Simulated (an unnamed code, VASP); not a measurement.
**Two plane-wave programs on CdS**

The input POSCAR:

```
CdS
1.0
    4.1266105985      0.0000000000      0.0000000000
    0.0000000000      5.8359086750      0.0000000000
    0.0000000000      0.0000000000      4.2535849615
Cd S
2 2
Direct
    0.0000000000      0.0033312209      0.0000000000
    0.5000000000      0.5033312209      0.5000000000
    0.0000000000      0.2466687791      0.5000000000
    0.5000000000      0.7466687791      0.0000000000
```

File INCAR.step1:

```
ALGO = Normal
EDIFF = 1E-5
ENCUT = 550
GGA = PE
GGA_COMPAT = F
ISMEAR = 0
LASPH = T
LCHARG = F
LREAL = F
LWAVE = T
NBANDS = 26
NELM = 120
PREC = Accurate
SIGMA = 0.02
```

File INCAR.step2:

```
ALGO = Normal
EDIFF = 1E-6
ENCUT = 550
GGA_COMPAT = F
ISIF = 2
ISMEAR = 0
ISTART = 1
LASPH = T
LCHARG = F
LMIXTAU = T
LREAL = F
LWAVE = F
METAGGA = R2SCAN
NBANDS = 26
NELM = 120
PREC = Accurate
SIGMA = 0.02
```

KPOINTS

```
k-points
0
Gamma
  8 6 6
```

Input for the unnamed code:

```yaml
crystal:
  lattice:
    - [4.1266105985, 0.0, 0.0]
    - [0.0, 5.835908675, 0.0]
    - [0.0, 0.0, 4.2535849615]
  atoms:
    - { symbol: Cd, position: [0.0, 0.0033312209, 0.0] }
    - { symbol: Cd, position: [0.5, 0.5033312209, 0.5] }
    - { symbol: S, position: [0.0, 0.2466687791, 0.5] }
    - { symbol: S, position: [0.5, 0.7466687791, 0.0] }
basis:
  ecutwfc: 500
kpoints:
  mp_grid: { grid: [8, 6, 6] }
  band_path:
    path:
      - [[0.0, 0.0, 0.0], [0.0, 1.0, 0.0], [-0.25, 1.0, 0.0]]
      - [[-0.75, 0.0, 0.0], [0.0, 0.0, 0.0], [0.0, 0.0, 0.76562152]]
      - [[0.0, 1.0, 0.23437848], [0.0, 1.0, 0.0]]
      - [[0.0, 0.0, 0.0], [-0.5, 0.5, 0.0], [-0.5, 0.5, 0.5], [0.0, 0.5, 0.5], [0.0, 0.0, 0.0], [-0.5, 0.0, 0.5], [-0.5, 0.5, 0.5]]
    npoints: 10
hamiltonian:
  xc: r2scan
  pseudopotentials: { kind: paw }
scf:
  occupations: { method: gaussian, width: 0.02 }
  n_extra_bands: 8
output:
  forces: true
  stress: true
  eigenvalues: true
  write_density: true
  write_potential: true
  elf: true
  volumetric_format: npy
```

Alike in both runs: task single point; functional r2SCAN; k mesh 8 × 6 × 6; occupations gaussian, width 0.02 eV; no spin polarisation.

|  | VASP | unnamed code |
| --- | --- | --- |
| version | VASP 6.6.1 | unnamed code |
| potentials or method | VASP PAW PBE potentials, release 64 (Cd, S) | scalar-relativistic, plane waves, PAW |
| plane-wave cutoff (eV) | 550 | 500 |
| valence electrons in the cell | 36 | 52 |

```csv
,VASP,unnamed code,unnamed code less VASP
gap on the k mesh at the Fermi level (eV),1.47,1.47,+0.006
least direct gap on the mesh (eV),1.47,1.47,+0.006
pressure (GPa),-0.3,-0.6,-0.28
"traceless stress, the component that is largest in VASP (GPa)",-0.88,-0.88,+0.006
```

VASP's potentials were made for PBE, not for r2SCAN. With one functional, cell and mesh, what is left measures potentials, basis and numerics. VASP's potentials hold 36 valence electrons a cell and the unnamed code's 52, so a difference there can come from the potentials and not from the codes.

Run times:

- unnamed code: 18 s of wall time on 4 threads of an Intel Xeon at 2.7 GHz, started by `dft run input.yaml --threads 4 --pin off --max-ram 10240MiB --backend cpu --events-out ev --progress --plain --runs-dir out`.

Each time is that of a single run on a shared host, so it is rough. A time includes anything else that the run computed. The unnamed code was a development build.
